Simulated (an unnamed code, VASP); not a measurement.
## Two plane-wave programs on Zr2WCS2O2

```xyz
8
Lattice="3.2329 0.0000 0.0000 -1.6164 2.7998 0.0000 0.0000 0.0000 25.9400" Properties=species:S:1:pos:R:3 pbc="T T T"
S     1.6164    0.9333    7.7842
S     1.6164    0.9333   10.8662
W     0.0000    1.8665    9.3262
O     0.0000    1.8665   13.6434
O     1.6164    0.9333   18.3334
Zr    1.6164    0.9333   14.5786
Zr    0.0000    1.8665   17.3923
C     0.0000    0.0000   15.9857
```

Alike in both runs: task single point; functional PBEsol; k mesh 12 × 12 × 1; occupations gaussian, width 0.04 eV; no spin polarisation.

|  | VASP | unnamed code |
| --- | --- | --- |
| version | VASP 6.6.1 | unnamed code |
| potentials or method | VASP PAW PBE potentials, release 64 (S, W_sv, O, Zr_sv, C) | scalar-relativistic, plane waves, PAW |
| plane-wave cutoff (eV) | 520 | 420 |
| valence electrons in the cell | 66 | 66 |

|  | VASP | unnamed code | unnamed code less VASP |
| --- | --- | --- | --- |
| gap on the k mesh at the Fermi level (eV) | 0.76 | 0.76 | +0.001 |
| least direct gap on the mesh (eV) | 1.59 | 1.59 | -0.003 |
| rms of the force components (eV/Å) | 0.071 | 0.072 | +0.0016 |

VASP's potentials were made for PBE, not for PBEsol, and the unnamed code warns of the same on its side. The unnamed code's warnings: xc potential rough in thin density.

Spin-orbit coupling is off throughout.

Time and hardware:

|  | VASP | unnamed code |
| --- | --- | --- |
| wall time | not given | 17 s |
| run on | 1 core | 2 threads |
| processor | AMD EPYC 7R13 (Zen 3) | Intel Xeon Platinum 8259CL (Skylake/Cascade Lake) |
| launch command | `mpirun -np 1 vasp_std > vasp.out` | `dft run input.yaml --threads 2 --pin off --max-ram 5120MiB --backend cpu --events-out ev --progress --plain --runs-dir out` |

Each run was timed once on a host shared with other jobs, which can slow it. A time includes anything else that the run computed. The unnamed code was a development build. These times show the scale of the cost.
